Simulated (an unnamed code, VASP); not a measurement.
## Two plane-wave programs on RuCl2

INCAR

```
PREC = Accurate
ENCUT = 520
EDIFF = 1E-6
ISMEAR = 0
SIGMA = 0.05
LREAL = False
LASPH = True
NELM = 150
ALGO = Normal
ISIF = 2
LWAVE = False
LCHARG = False
ISPIN = 2
MAGMOM = -4 4 4
LORBIT = 11
LMAXMIX = 4
GGA = PE
NBANDS = 25
```

The input KPOINTS:

```
regular mesh
0
Gamma
  12 12 6
```

POSCAR

```
RuCl2
1.0
    3.5991493021      0.0000000000      0.0000000000
   -1.7995746510      3.1169547276      0.0000000000
    0.0000000000      0.0000000000      6.3422699910
Ru Cl
1 2
Direct
    0.0000000000      0.0000000000      0.0000000000
    0.3333333333      0.6666666667      0.1927259863
    0.6666666667      0.3333333333      0.8072740137
```

Input for the unnamed code:

```yaml
crystal:
  lattice:
    - [3.599149302082, -2.886750018116e-11, 0.0]
    - [-1.799574651016, 3.11695472763, 0.0]
    - [0.0, 0.0, 6.342269991]
  atoms:
    - { symbol: Ru, position: [0.0, 0.0, 0.0], spin: -4.0 }
    - { symbol: Cl, position: [0.3333333333333, 0.6666666666667, 0.1927259863], spin: 4.0 }
    - { symbol: Cl, position: [0.6666666666667, 0.3333333333333, 0.8072740137], spin: 4.0 }
basis:
  ecutwfc: 420
  ecutrho_ratio: 4
kpoints:
  mp_grid: { grid: [12, 12, 6] }
hamiltonian:
  xc: pbe
scf:
  occupations: { method: gaussian, width: 0.05 }
output:
  forces: true
  stress: true
magnetization:
  spin_polarized: true
```

Alike in both runs: task single point; functional PBE; k mesh 12 × 12 × 6; occupations gaussian, width 0.05 eV; collinear spin.

```csv
,VASP,unnamed code
version,VASP 6.6.1,unnamed code
potentials or method,"VASP PAW PBE potentials, release 64 (Ru_pv, Cl)","scalar-relativistic, plane waves, PAW"
plane-wave cutoff (eV),520,420
valence electrons in the cell,28,30
```

The unnamed code gave:

* gap on the k mesh at the Fermi level (eV): 1.07
* pressure (GPa): 0.0
* net moment per atom (μB): 0.00

**Question.** Which values does VASP return?

**Answer.** gap on the k mesh at the Fermi level (eV): 1.08; pressure (GPa): -0.1; net moment per atom (μB): 0.00.

VASP's potentials hold 28 valence electrons a cell and the unnamed code's 30, so a difference there can come from the potentials and not from the codes. The unnamed code's warnings: given moment on shells, seeded moment not kept.

Time and hardware:

|  | unnamed code | VASP |
| --- | --- | --- |
| wall time | 27 s | not given |
| run on | 2 threads | 1 core |
| processor | Arm Neoverse V2 | Intel Xeon Platinum 8259CL (Skylake/Cascade Lake) |
| launch command | `dft run input.yaml --threads 2 --pin off --max-ram 2662MiB --backend cpu --events-out ev --progress --plain --runs-dir out` | `mpirun -np 1 vasp_std > vasp.out` |

Each run was timed once on a host shared with other jobs, which can slow it. A time includes anything else that the run computed. The unnamed code was a development build.
